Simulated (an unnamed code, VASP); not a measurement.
LaAs in VASP and in the unnamed code

```
La As
1.0
     0.06093    3.00835    3.02951
     3.03771   -0.03332    3.12376
     3.07087    3.13577   -0.06648
La As
1 1
Direct
  0.48800 0.50573 0.52213
  0.02059 0.98998 0.98500
```

Alike in both runs: task single point; functional LDA; k mesh 6 × 6 × 6; occupations fermi-dirac, width 0.1 eV; no spin polarisation.

|  | VASP | unnamed code |
| --- | --- | --- |
| version | VASP 6.6.1 | unnamed code |
| potentials or method | VASP PAW LDA potentials, release 64 (La, As), cutoff 520 eV | plane waves, PAW |
| valence electrons in the cell | 16 | 26 |

The unnamed code gave:

- pressure (GPa): -2.2
- traceless stress, the component that is largest in VASP (GPa): 3.44
- rms of the force components (eV/Å): 0.385

Q: What did VASP give for the same quantities?

A: Pressure (GPa): -2.1; traceless stress, the component that is largest in VASP (GPa): 3.47; rms of the force components (eV/Å): 0.389.

LDA's correlation is that of Perdew and Zunger in VASP and of Perdew and Wang (1992) in the unnamed code. Atom by atom the forces differ by 0.004 eV/Å (rms over components). VASP's potentials hold 16 valence electrons a cell and the unnamed code's 26, so a difference there can come from the potentials and not from the codes. The unnamed code's warnings: stress scf threshold loose.

Neither program's run includes spin-orbit coupling.
